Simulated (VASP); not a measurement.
# Ir (P6_3/mmc) in VASP: a series of runs

The runs below take Ir through single point, with PBEsol.

Everything below comes from runs of VASP 6.6.1. Logs are shortened: lines on timing, memory, paths and dates and some standing lists are left out, and cuts for length are marked.

## (1) The cell of the first run

The structure is hexagonal, space group P6_3/mmc (No. 194). The conventional cell has a = 2.751 Å, b = 2.751 Å, c = 4.462 Å, α = 90.00°, β = 90.00°, γ = 120.00°. Within 3.6 Å of Ir (site symmetry -6m2) lie 12 Ir at 2.74 to 2.75 Å.

This isn't the form of Ir at room conditions, which is fcc.

## (2) Single point, PBEsol

Contents of INCAR:

```
SYSTEM = Ir
PREC     = Accurate       ! precision mode
ENCUT    = 500            ! plane-wave cutoff, eV
EDIFF    = 1E-6           ! SCF threshold, eV
ISMEAR   = -1             ! smearing method
SIGMA    = 0.25           ! smearing width, eV
LREAL    = .False.        ! projectors in reciprocal space
LASPH    = .True.         ! aspherical terms in the spheres
NELM     = 120            ! most SCF steps
ALGO     = Normal         ! electronic algorithm
ISIF     = 2              ! what is computed and relaxed
LWAVE    = .False.        ! write WAVECAR
LCHARG   = .False.        ! write CHGCAR
GGA      = PS             ! functional
NBANDS   = 16             ! bands
GGA_COMPAT= .False.
```

Contents of KPOINTS:

```
Automatic mesh
0
Gamma
  11 11 6
  0 0 0
```

Contents of POSCAR:

```
Ir
1.0
    2.7513778900      0.0000000000      0.0000000000
   -1.3756889450      2.3827631482      0.0000000000
    0.0000000000      0.0000000000      4.4622900000
Ir
2
Direct
    0.6666666667      0.3333333333      0.7500000000
    0.3333333333      0.6666666667      0.2500000000
```

Potentials or basis: VASP PAW PBE potentials, release 64 (Ir).

Command:

```console
$ cat potpaw_PBE.64/Ir/POTCAR > POTCAR
$ mpirun -np 1 vasp_std > vasp.out
```

OUTCAR:

```text
SYSTEM = Ir
   PREC = Accurate
   ENCUT = 500
   EDIFF = 1E-6
   ISMEAR = -1
   LREAL = .False.
   LASPH = .True.
   NELM = 120
   ISIF = 2
   GGA = PS

 ion  position               nearest neighbor table
   1  0.667  0.333  0.750-   2 2.74   2 2.74   2 2.74   2 2.74   2 2.74   2 2.74
   2  0.333  0.667  0.250-   1 2.74   1 2.74   1 2.74   1 2.74   1 2.74   1 2.74

  LATTYP: Found a hexagonal cell.
 ALAT       =     2.7513778900
 C/A-ratio  =     1.6218382855

  Lattice vectors:

 A1 = (   2.7513778900,   0.0000000000,   0.0000000000)
 A2 = (  -1.3756889450,   2.3827631482,   0.0000000000)
 A3 = (   0.0000000000,   0.0000000000,   4.4622900000)

Analysis of symmetry for initial positions (statically):
=====================================================================
 Subroutine PRICEL returns:
 Original cell was already a primitive cell.

 Routine SETGRP: Setting up the symmetry group for a
 hexagonal supercell.

 Subroutine GETGRP returns: Found 24 space group operations
 (whereof 12 operations were pure point group operations)
 out of a pool of 24 trial point group operations.

The static configuration has the point symmetry D_3d.
 The point group associated with its full space group is D_6h.

Analysis of symmetry for dynamics (positions and initial velocities):
=====================================================================
 Subroutine PRICEL returns:
 Original cell was already a primitive cell.

 Routine SETGRP: Setting up the symmetry group for a
 hexagonal supercell.

 Subroutine GETGRP returns: Found 24 space group operations
 (whereof 12 operations were pure point group operations)
 out of a pool of 24 trial point group operations.

The dynamic configuration has the point symmetry D_3d.
 The point group associated with its full space group is D_6h.

 Subroutine INISYM returns: Found 24 space group operations
 (whereof 12 operations are pure point group operations),
 and found     1 'primitive' translations

----------------------------------------------------------------------------------------

                                     Primitive cell

  volume of cell :      29.2542

  direct lattice vectors                    reciprocal lattice vectors
     2.751377890  0.000000000  0.000000000     0.363454255  0.209840412  0.000000000
    -1.375688945  2.382763148  0.000000000     0.000000000  0.419680823  0.000000000
     0.000000000  0.000000000  4.462290000     0.000000000  0.000000000  0.224100182

  length of vectors
     2.751377890  2.751377890  4.462290000     0.419680823  0.419680823  0.224100182

  position of ions in fractional coordinates (direct lattice)
     0.666666667  0.333333333  0.750000000
     0.333333333  0.666666667  0.250000000

  ion indices of the primitive-cell ions
   primitive index   ion index
                 1           1
                 2           2

----------------------------------------------------------------------------------------

 KPOINTS: Automatic mesh

Automatic generation of k-mesh.
 Grid dimensions read from file:
 generate k-points for:   11   11    6

 Generating k-lattice:

  Cartesian coordinates                     Fractional coordinates (reciprocal lattice)
     0.033041296  0.019076401  0.000000000     0.090909091 -0.000000000  0.000000000
     0.000000000  0.038152802  0.000000000     0.000000000  0.090909091  0.000000000
     0.000000000  0.000000000  0.037350030     0.000000000  0.000000000  0.166666667

  Length of vectors
     0.038152802  0.038152802  0.037350030

  Shift w.r.t. Gamma in fractional coordinates (k-lattice)
     0.000000000  0.000000000  0.000000000

 Subroutine IBZKPT returns following result:
 ===========================================

 Found     64 irreducible k-points:

 Following reciprocal coordinates:
            Coordinates               Weight
  0.000000  0.000000  0.000000      1.000000
  0.090909 -0.000000  0.000000      6.000000
  0.181818 -0.000000  0.000000      6.000000
  0.272727 -0.000000  0.000000      6.000000
  0.363636 -0.000000  0.000000      6.000000
  0.454545 -0.000000  0.000000      6.000000
[... 16 lines left out ...]
  0.090909  0.090909  0.166667     12.000000
  0.181818  0.090909  0.166667     24.000000
 [... further k-points ...]
   k-points           NKPTS =     64   k-points in BZ     NKDIM =     64   number of bands    NBANDS=     16
   number of dos      NEDOS =    301   number of ions     NIONS =      2
   total plane-waves  NPLWV =  14400
   dimension x,y,z NGX =    20 NGY =   20 NGZ =   36
   dimension x,y,z NGXF=    40 NGYF=   40 NGZF=   72
   ions per type =               2
   NGX,Y,Z   is equivalent  to a cutoff of  12.08, 12.08, 13.41 a.u.
   NGXF,Y,Z  is equivalent  to a cutoff of  24.17, 24.17, 26.82 a.u.
 SYSTEM =  Ir
   PREC   = accura    normal or accurate (medium, high low for compatibility)
   ISTART =      0    job   : 0-new  1-cont  2-samecut
   ICHARG =      2    charge: 1-file 2-atom 10-const
   ISPIN  =      1    spin polarized calculation?
   LNONCOLLINEAR =      F non collinear calculations
   LSORBIT =      F    spin-orbit coupling
   LASPH  =      T    aspherical Exc in radial PAW
   ENCUT  =  500.0 eV  36.75 Ry    6.06 a.u.   5.02  5.02  8.14*2*pi/ulx,y,z
   NELM   =    120;   NELMIN=  2; NELMDL= -5     # of ELM steps
   EDIFF  = 0.1E-05   stopping-criterion for ELM
   LREAL  =      F    real-space projection
   EDIFFG = 0.1E-04   stopping-criterion for IOM
   NSW    =      0    number of steps for IOM
   IBRION =     -1    ionic relax: 0-MD 1-quasi-New 2-CG
   NFREE  =      0    steps in history (QN), initial steepest desc. (CG)
   ISIF   =      2    stress and relaxation
   ISYM   =      2    0-nonsym 1-usesym 2-fastsym
   POTIM  = 0.5000    time-step for ionic-motion
   TEBEG  =    0.0;   TEEND  =   0.0 temperature during run
   PSTRESS=    0.0 pullay stress
   NELECT =      18.0000    total number of electrons
   NUPDOWN=      -1.0000    fix difference up-down
   EMIN   =  10.00;   EMAX   =-10.00  energy-range for DOS
   EFERMI =   0.00;   METHOD = LEGACY
   ISMEAR =    -1;   SIGMA  =   0.25  broadening in eV -4-tet -1-fermi 0-gaus
   EFERMI_NEDOS =   21; number of points for ismear=-14 and -15
   IALGO  =     38    algorithm
   IMIX   =      4    mixing-type and parameters
     AMIX     =   0.40;   BMIX     =  1.00
     AMIX_MAG =   1.60;   BMIX_MAG =  1.00
  volume/ion in A,a.u.               =      14.63        98.71
  Fermi-wavevector in a.u.,A,eV,Ry     =   1.392417  2.631287 26.379323  1.938826
  Thomas-Fermi vector in A             =   2.516162
   LORBIT       =      0    0 simple, 1 ext, 2 COOP (PROOUT), +10 PAW based schemes
   GGA     = PS    functional components
   LHFCALC =     F    Hartree Fock is set to
   AEXX    =    0.0000 exact exchange contribution
   IVDW    =     0    specifies the selected vdW correction
   LEPSILON=     F    determine dielectric tensor
   LRPA    =     F    only Hartree local field effects (RPA)
 non-spin polarized calculation
  energy-cutoff  :      500.00
  volume of cell :       29.25
 maximum number of plane-waves:       768
 NGX is ok and might be reduce to    20

 number of electron      18.0000000 magnetization

 Free energy of the ion-electron system (eV)
  ---------------------------------------------------
  ext. energy  EPLUGINS =         0.00000000
  ---------------------------------------------------
  free energy    TOTEN  =       -19.69383622 eV

  energy without entropy =      -19.18624744  energy(sigma->0) =      -19.44004183

 E-fermi :   9.7520     XC(G=0): -13.9045

 val. band max:        9.7387576454   @ k =   0.3636  -0.0000   0.0000
 cond. band min:       9.7533075523   @ k =   0.3636  -0.0000   0.3333
 fundamental gap:      0.0145499069
 Fermi energy:         9.7520397582

 k-point     1 :       0.0000    0.0000    0.0000
  band No.  band energies     occupation
      1      -1.1575      2.00000
      2       1.9091      2.00000
      3       6.0257      2.00000
      4       6.1264      2.00000
      5       6.1264      2.00000
      6       6.7545      1.99999
[... 8 lines left out ...]
     15      26.1980      0.00000
     16      27.2012      0.00000

 k-point     2 :       0.0909   -0.0000    0.0000
  band No.  band energies     occupation
      1      -0.8466      2.00000
      2       2.1836      2.00000
      3       5.6085      2.00000
      4       6.3866      2.00000
      5       6.4618      2.00000
      6       6.6184      1.99999
[... 8 lines left out ...]
     15      26.5962      0.00000
     16      27.6203      0.00000

 k-point     3 :       0.1818   -0.0000    0.0000
  band No.  band energies     occupation
      1       0.0186      2.00000
      2       2.8340      2.00000
      3       5.1195      2.00000
      4       5.7701      2.00000
      5       6.1659      2.00000
      6       6.9122      1.99998
[... 8 lines left out ...]
     15      26.8846      0.00000
     16      27.2975      0.00000

 k-point     4 :       0.2727   -0.0000    0.0000
  band No.  band energies     occupation
      1       1.1891      2.00000
      2       3.1437      2.00000
      3       4.5448      2.00000
      4       5.1415      2.00000
      5       6.0044      2.00000
      6       6.4475      2.00000
[... 8 lines left out ...]
     15      24.8896      0.00000
     16      25.3524      0.00000

 k-point     5 :       0.3636   -0.0000    0.0000
  band No.  band energies     occupation
      1       2.1443      2.00000
      2       2.8638      2.00000
      3       3.6817      2.00000
      4       5.6202      2.00000
      5       6.0800      2.00000
      6       6.5160      2.00000
[... 8 lines left out ...]
     15      22.7180      0.00000
     16      24.1362      0.00000

 k-point     6 :       0.4545   -0.0000    0.0000
  band No.  band energies     occupation
      1       2.5016      2.00000
      2       2.6232      2.00000
      3       3.2384      2.00000
      4       5.8807      2.00000
      5       6.2933      2.00000
      6       6.4007      2.00000
[... 8 lines left out ...]
     15      21.2953      0.00000
     16      21.3069      0.00000
[... 267 lines left out ...]
 k-point    21 :       0.3636   -0.0000    0.1667
  band No.  band energies     occupation
      1       2.0548      2.00000
      2       2.9531      2.00000
      3       3.9526      2.00000
      4       4.9287      2.00000
      5       6.2785      2.00000
      6       6.4916      2.00000
[... 8 lines left out ...]
     15      23.3533      0.00000
     16      23.6913      0.00000

 k-point    22 :       0.4545   -0.0000    0.1667
  band No.  band energies     occupation
      1       2.1873      2.00000
      2       2.6615      2.00000
      3       3.8499      2.00000
      4       4.8718      2.00000
      5       6.1045      2.00000
      6       6.8827      1.99998
[... 8 lines left out ...]
     15      22.0192      0.00000
     16      22.4829      0.00000

 k-point    23 :       0.0909    0.0909    0.1667
  band No.  band energies     occupation
      1       0.0209      2.00000
      2       2.7139      2.00000
      3       5.2383      2.00000
      4       5.5613      2.00000
      5       6.1208      2.00000
      6       6.5787      1.99999
[... 8 lines left out ...]
     15      26.6569      0.00000
     16      27.0766      0.00000

 k-point    24 :       0.1818    0.0909    0.1667
  band No.  band energies     occupation
      1       1.0161      2.00000
      2       3.4064      2.00000
      3       4.6477      2.00000
      4       4.8781      2.00000
      5       5.8453      2.00000
      6       6.4417      2.00000
[... 8 lines left out ...]
     15      24.8576      0.00000
     16      26.2659      0.00000

 [... further k-points ...]

------------------------ aborting loop because EDIFF is reached ----------------------------------------

  FORCE on cell =-STRESS in cart. coord.  units (eV):
  Direction    XX          YY          ZZ          XY          YZ          ZX
  --------------------------------------------------------------------------------------
  -------------------------------------------------------------------------------------
  Total       -1.6376209     -1.6376209     -1.8655407      0.0000000      0.0000000      0.0000000
  in kB      -89.6881465    -89.6881465   -102.1707075      0.0000000      0.0000000      0.0000000
  external PRESSURE =     -93.8490001 kB  Pullay stress =       0.0000000 kB

 VOLUME and BASIS-vectors are now :
 -----------------------------------------------------------------------------
  energy-cutoff  :      500.00
  volume of cell :       29.25
      direct lattice vectors                 reciprocal lattice vectors
     2.751377890  0.000000000  0.000000000     0.363454255  0.209840412  0.000000000
    -1.375688945  2.382763148  0.000000000     0.000000000  0.419680823  0.000000000
     0.000000000  0.000000000  4.462290000     0.000000000  0.000000000  0.224100182

 POSITION                                       TOTAL-FORCE (eV/Angst)
 -----------------------------------------------------------------------------------
      1.37569      0.79425      3.34672        -0.000000     -0.000000      0.000000
     -0.00000      1.58851      1.11557         0.000000      0.000000      0.000000
 -----------------------------------------------------------------------------------
    total drift:                               -0.000000      0.000000     -0.000000

  FREE ENERGIE OF THE ION-ELECTRON SYSTEM (eV)
  ---------------------------------------------------
  free  energy   TOTEN  =       -19.6938362179 eV

  energy  without entropy=      -19.1862474446  energy(sigma->0) =      -19.44004183
```

It took 18 s on 1 thread of Intel Xeon Platinum 8259CL at 2.50GHz (Skylake/Cascade Lake), shared host; peak memory 0.15 GiB.

What came out:

| Property | Result |
| --- | --- |
| Free energy | -19.6938 eV |
| Pressure | -9.4 GPa |
| Band gap on the k mesh | zero (bands 9 and 10 overlap by 3.10 eV) |

Levels at points of the mesh, in eV from the Fermi level:
```tsv
k point	band 6	band 7	band 8	band 9	band 10	band 11	band 12	band 13
(0.00, 0.00, 0.00)	-3.00	-3.00	-2.22	-2.22	-0.75	0.32	0.32	6.79
(0.00, 0.00, 0.50)	-3.74	-3.74	-3.74	-0.40	-0.40	-0.40	-0.40	13.58
```

Caveat: the cell stands under tension; so wide a smearing shifts energies and pressures; the PAW data sets were made with another functional, which shifts forces and pressure a little; spin-orbit coupling is left out, which moves the levels of the heavy elements.

## (3) Single point, PBEsol

Contents of INCAR:

```
SYSTEM = Ir
PREC = Accurate ; ENCUT = 500
EDIFF = 1E-6 ; ISMEAR = -1
SIGMA = 0.15 ; LREAL = .FALSE.
LASPH = .TRUE. ; NELM = 120
ALGO = Normal ; ISIF = 2
LWAVE = .FALSE. ; LCHARG = .FALSE.
GGA = PS ; NBANDS = 16
GGA_COMPAT = .FALSE.
```

Contents of KPOINTS:

```
regular mesh
0
G
  11 11 6
  0 0 0
```

POSCAR is that of step 2.

Potentials or basis: VASP PAW PBE potentials, release 64 (Ir).

Command:

```console
$ cat potpaw_PBE.64/Ir/POTCAR > POTCAR
$ mpirun -np 1 vasp_std > vasp.out
```

Wall time 18 s (1 thread of Intel Xeon Platinum 8259CL at 2.50GHz (Skylake/Cascade Lake), shared host); peak memory 0.15 GiB.

It converged, with:

- Free energy: -19.5254 eV
- Pressure: -10.8 GPa
- Band gap on the k mesh: zero (bands 9 and 10 overlap by 3.09 eV)

Stress tensor (GPa, compression positive):
```
-10.42   0.00   0.00
  0.00 -10.42   0.00
  0.00   0.00 -11.50
```

Levels at points of the mesh, in eV from the Fermi level:
```
           k point  band 6  band 7  band 8  band 9  band 10  band 11  band 12  band 13
(0.00, 0.00, 0.00)   -3.02   -3.02   -2.25   -2.25    -0.77     0.29     0.29     6.76
(0.00, 0.00, 0.50)   -3.76   -3.76   -3.76   -0.43    -0.43    -0.43    -0.43    13.57
```

Caveat: the cell stands under tension; the PAW data sets were made with another functional, which shifts forces and pressure a little; spin-orbit coupling is left out, which moves the levels of the heavy elements.
